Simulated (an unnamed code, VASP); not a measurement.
InSe in VASP and in the unnamed code

Contents of INCAR:

```
  ALGO = Fast
  EDIFF = 1E-6
  EDIFFG = -0.01
  ENCUT = 600
  GGA = PE
  IBRION = 2
  ISIF = 3
  ISMEAR = 0
  LASPH = True
  LCHARG = False
  LREAL = False
  LWAVE = False
  NELM = 60
  NSW = 100
  PREC = Accurate
  SIGMA = 0.1
```

KPOINTS

```
k-points
0
Gamma
  6 6 6
```

Contents of POSCAR:

```
InSe
1.0
    5.9458820409      0.0000000000      0.0000000000
    0.0000000000      5.9458820409      0.0000000000
    0.0000000000      0.0000000000      5.9458820409
In Se
4 4
Direct
    0.2464022987      0.2464022987      0.2464022987
    0.2535977013      0.7535977013      0.7464022987
    0.7464022987      0.2535977013      0.7535977013
    0.7535977013      0.7464022987      0.2535977013
    0.7526066726      0.7526066726      0.7526066726
    0.7473933274      0.2473933274      0.2526066726
    0.2526066726      0.7473933274      0.2473933274
    0.2473933274      0.2526066726      0.7473933274
```

Input for the unnamed code:

```yaml
crystal:
  lattice:
    - [5.9458820409, 0.0, 0.0]
    - [0.0, 5.9458820409, 0.0]
    - [0.0, 0.0, 5.9458820409]
  atoms:
    - { symbol: In, position: [0.2464022987, 0.2464022987, 0.2464022987] }
    - { symbol: In, position: [0.2535977013, 0.7535977013, 0.7464022987] }
    - { symbol: In, position: [0.7464022987, 0.2535977013, 0.7535977013] }
    - { symbol: In, position: [0.7535977013, 0.7464022987, 0.2535977013] }
    - { symbol: Se, position: [0.7526066726, 0.7526066726, 0.7526066726] }
    - { symbol: Se, position: [0.7473933274, 0.2473933274, 0.2526066726] }
    - { symbol: Se, position: [0.2526066726, 0.7473933274, 0.2473933274] }
    - { symbol: Se, position: [0.2473933274, 0.2526066726, 0.7473933274] }
basis:
  ecutwfc: 420
kpoints:
  mp_grid: { grid: [6, 6, 6] }
hamiltonian:
  xc: pbe
scf:
  occupations: { method: gaussian, width: 0.1 }
output:
  forces: true
  stress: true
  eigenvalues: true
  write_density: true
  write_potential: true
  elf: true
  volumetric_format: npy
relax:
  adjacent_minimum: "off"
  f_tol: 0.01
  max_steps: 80
  cell: { stress_tol: 0.05 }
```

Alike in both runs: task relaxation of cell and atoms; functional PBE; k mesh 6 × 6 × 6; occupations gaussian, width 0.1 eV; no spin polarisation.

|  | VASP | unnamed code |
| --- | --- | --- |
| version | VASP 6.6.1 | unnamed code |
| potentials or method | VASP PAW PBE potentials, release 64 (In_d, Se) | scalar-relativistic, plane waves, PAW |
| plane-wave cutoff (eV) | 600 | 420 |
| valence electrons in the cell | 76 | 116 |

|  | VASP | unnamed code | unnamed code less VASP |
| --- | --- | --- | --- |
| gap on the k mesh at the Fermi level, each at its own relaxed structure (eV) | none | none | - |
| relaxed volume (Å³/atom) | 25.94 | 25.95 | +0.007 |
| relaxed length of the cell vector where the two differ most in proportion (Å) | 5.921 | 5.921 | +0.0005 |

A gap of «none» marks a metal or a gap that the smearing closes. VASP's potentials hold 76 valence electrons a cell and the unnamed code's 116, so a difference there can come from the potentials and not from the codes.

Time and hardware:

|  | VASP | unnamed code |
| --- | --- | --- |
| wall time | not given | 159 s |
| run on | 1 core | 1 thread |
| processor | virtual AMD Turin | Intel Xeon Platinum 8488C (Sapphire Rapids) |
| launch command | `mpirun -np 1 vasp_std > vasp.out` | `dft run input.yaml --threads 1 --pin off --max-ram 2560MiB --backend cpu --events-out ev --progress --plain --runs-dir out` |

Each run was timed once on a host shared with other jobs, which can slow it. The unnamed code's time covers its whole relaxation, of 4 steps. The unnamed code was a development build. These times show the scale of the cost.
